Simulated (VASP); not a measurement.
Wanted: the native input for a VASP 6.6.1 run.

| Property | Result |
| --- | --- |
| Task | single point |
| Functional | PBE |
| Potentials or basis | VASP PAW PBE potentials, release 64 (Ti_sv, B, N) |
| Cutoff | 520 eV |
| k mesh | 10 × 10 × 5 |
| Occupations | fermi-dirac, width 0.05 eV |
| Spin | no spin polarisation |
| Dipole correction | no |
| Further INCAR settings | ALGO = Normal; EDIFF = 1e-07; NBANDS = 24 |

The structure of Ti2BN lies in POSCAR:

```
Ti2BN
1.0
    3.0094511600      0.0000000000      0.0000000000
   -1.5047255800      2.6062611600      0.0000000000
    0.0000000000      0.0000000000      5.8263444500
Ti B N
2 1 1
Direct
   -0.0007230000      0.0018320000      0.2610690000
   -0.0100420000      0.0035430000      0.7402180000
    0.0046550000      0.0054610000      0.5060960000
   -0.0112490000      0.0037280000     -0.0034550000
```

This cell differs from its parent crystal: atoms moved at random.

One way to write it, as run:

INCAR

```
ALGO = Normal
EDIFF = 1E-7
ENCUT = 520
GGA = PE
ISIF = 2
ISMEAR = -1
LASPH = T
LCHARG = F
LREAL = F
LWAVE = F
NBANDS = 24
NELM = 80
PREC = Accurate
SIGMA = 0.05
```

KPOINTS

```
k-points
0
Gamma
  10 10 5
```

Potentials or basis: VASP PAW PBE potentials, release 64 (Ti_sv, B, N).

Command:

```sh
$ cat potpaw_PBE.64/Ti_sv/POTCAR potpaw_PBE.64/B/POTCAR potpaw_PBE.64/N/POTCAR > POTCAR
$ mpirun -np 1 vasp_std > vasp.out
```

Results of the run:

```yaml
Pressure: 113.4 GPa
Largest_force: 8.205 eV/Å
Band_gap_on_the_k_mesh: zero (band 16 reaches 8.72 eV, above the bottom of band 17 at 7.39 eV)
```

Caveat: the cell differs from its parent crystal (atoms moved at random); forces of over 1 eV/Å act on the atoms, so gaps and moduli don't describe the material at rest.

Run time: 3.9 min on 1 thread of Intel Xeon 6975P-C, on a shared host, peak memory 0.37 GiB.
